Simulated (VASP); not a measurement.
A run of VASP 6.6.1 is set up as follows.

File INCAR:

```
SYSTEM = KZnCd
PREC = Accurate
ENCUT = 500
EDIFF = 1E-6
ISMEAR = -1
SIGMA = 0.0241
LREAL = .FALSE.
LASPH = .TRUE.
NELM = 120
ALGO = Normal
ISIF = 2
LWAVE = .FALSE.
LCHARG = .FALSE.
GGA = PE
NBANDS = 42
GGA_COMPAT = .FALSE.
```

KPOINTS

```
Automatic mesh
0
G
  7 7 4
  0 0 0
```

The input POSCAR:

```
KZnCd
1.0
    4.7626890000      0.0000000000      0.0000000000
    0.0000000000      4.7626890000      0.0000000000
    0.0000000000      0.0000000000      8.0343570000
Zn K Cd
2 2 2
Direct
    0.7500000000      0.2500000000      0.5000000000
    0.2500000000      0.7500000000      0.5000000000
    0.2500000000      0.2500000000      0.1530000000
    0.7500000000      0.7500000000      0.8470000000
    0.2500000000      0.2500000000      0.7210000000
    0.7500000000      0.7500000000      0.2790000000
```

Potentials or basis: VASP PAW PBE potentials, release 64 (Zn, K_sv, Cd).

Run with:

```sh
$ cat potpaw_PBE.64/Zn/POTCAR potpaw_PBE.64/K_sv/POTCAR potpaw_PBE.64/Cd/POTCAR > POTCAR
$ mpirun -np 1 vasp_std > vasp.out
```

**Question.** What does it give for the pressure?

**Answer.** 0.3 GPa.

**Question.** What does it give for the band gap on the k mesh?

**Answer.** Zero (bands 33 and 34 overlap by 1.07 eV).

**Question.** What does it give for the largest force?

**Answer.** 0.677 eV/Å.

Stress tensor (GPa, compression positive):
```
0.34 0.00 0.00
0.00 0.34 0.00
0.00 0.00 0.13
```

The PBE single point behind this (6 atoms in its input) took 2.6 min of wall time on one MPI rank of Intel Xeon Platinum 8259CL (Skylake/Cascade Lake). The host was shared with other jobs, which can slow a run.
